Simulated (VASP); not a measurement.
Sr2Sc: single point with PBE

The system is Sr2Sc.

```
Sc Sr
1.0
     0.00000    4.39040    4.39040
     4.39040    0.00000    4.39040
     4.39040    4.39040    0.00000
Sc Sr
2 4
Direct
  0.00000 0.00000 0.00000
  0.25000 0.25000 0.25000
  0.62500 0.62500 0.62500
  0.12500 0.62500 0.62500
  0.62500 0.62500 0.12500
  0.62500 0.12500 0.62500
```

| Quantity | Value |
| --- | --- |
| Program | VASP 6.6.1 |
| Task | single point |
| Functional | PBE |
| Potentials or basis | VASP PAW PBE potentials, release 64 (Sc_sv, Sr_sv) |
| Cutoff | 400 eV |
| k mesh | 7 × 7 × 7 |
| Occupations | fermi-dirac, width 0.1 eV |
| Spin | no spin polarisation |
| Dipole correction | no |
| k mesh for the DOS | 11 × 11 × 11 |
| Occupations for the DOS | tetrahedron |
| Further INCAR settings | ALGO = Normal; EDIFF = 1e-06; NBANDS = 40 |

The valence electrons inside the program's atomic spheres are Sc 9.22; Sr 8.25.

Levels at points of the mesh, in eV from the Fermi level:
```tsv
k point	band 30	band 31	band 32	band 33	band 34	band 35
(0.00, 0.00, 0.00)	-0.63	-0.63	-0.63	0.49	0.49	0.79
```

Wall time 5.2 min on 1 thread of Intel Xeon 8481C, with other jobs on the host, peak memory 0.37 GiB.
